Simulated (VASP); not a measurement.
A run of VASP 6.6.1 is set up as follows.

INCAR

```
ALGO = Normal ; EDIFF = 1E-7
EDIFFG = -0.01 ; ENCUT = 500
GGA = CA ; GGA_COMPAT = F
IBRION = 2 ; ISIF = 3
ISMEAR = 0 ; LASPH = T
LCHARG = F ; LREAL = F
LWAVE = F ; NELM = 120
NELMIN = 4 ; NSW = 80
PREC = Accurate ; SIGMA = 0.05
```

KPOINTS

```
k-points
0
Gamma
  7 7 6
```

Contents of POSCAR:

```
TiRh
1.0
    2.9880000000      0.0000000000      0.0000000000
    0.0000000000      2.9880000000      0.0000000000
    0.0000000000      0.0000000000      3.3500000000
Ti Rh
1 1
Direct
    0.5000000000      0.5000000000      0.5000000000
    0.0000000000      0.0000000000      0.0000000000
```

Potentials or basis: VASP PAW LDA potentials, release 64 (Ti_sv, Rh_pv).

The run is started by

```console
$ cat potpaw_LDA.64/Ti_sv/POTCAR potpaw_LDA.64/Rh_pv/POTCAR > POTCAR
$ mpirun -np 1 vasp_std > vasp.out
```

(1) Estimate the relaxed volume.

(2) What does it give for the relaxed cell?

## Answers

(1) 14.08 Å³/atom.

(2) a = 2.930 Å, b = 2.930 Å, c = 3.282 Å, α = 90.00°, β = 90.00°, γ = 90.00°.

Timing: the LDA cell relaxation behind this (2 atoms in its input) took 1.9 min of wall time on one MPI rank of Intel Xeon 8481C. The host was shared with other jobs, which can slow a run.
